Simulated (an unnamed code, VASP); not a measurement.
Si5S: VASP beside the unnamed code

```xyz
6
Lattice="4.6538 0.0000 0.0000 -2.3269 4.0303 0.0000 0.0000 0.0000 4.9047" Properties=species:S:1:pos:R:3 pbc="T T T"
Si    0.0000    2.6869    2.4523
Si    2.3269    1.3434    2.4523
Si    0.0000    2.6869    0.0000
Si    2.3269    1.3434    0.0000
Si    0.0000    0.0000    0.0000
S     0.0000    0.0000    2.4523
```

Alike in both runs: functional PBE; k mesh 12 × 12 × 8; occupations gaussian, width 0.1 eV; no spin polarisation.

The unnamed code relaxed the structure, and its values are those at the end. VASP's run is a single point on that final structure, the one shown.

```csv
,VASP,unnamed code
version,VASP 6.6.1,unnamed code
potentials or method,"VASP PAW PBE potentials, release 64 (Si, S)","scalar-relativistic, plane waves, PAW"
plane-wave cutoff (eV),520,420
valence electrons in the cell,26,26
```

```csv
,VASP,unnamed code,unnamed code less VASP
gap on the k mesh at the Fermi level (eV),none,none,-
pressure (GPa),-0.1,0.0,+0.06
```

A gap of «none» marks a metal or a gap that the smearing closes.

Cost of the runs:

- unnamed code: 25 s of wall time on 1 thread of an Intel Xeon 6975P-C (Granite Rapids), started by `dft run input.yaml --threads 1 --pin off --max-ram 2560MiB --backend cpu --events-out ev --progress --plain --runs-dir out`.

Each time is that of a single run on a shared host, so it is rough. The unnamed code's time covers its whole relaxation, of 5 steps. The unnamed code was a development build.
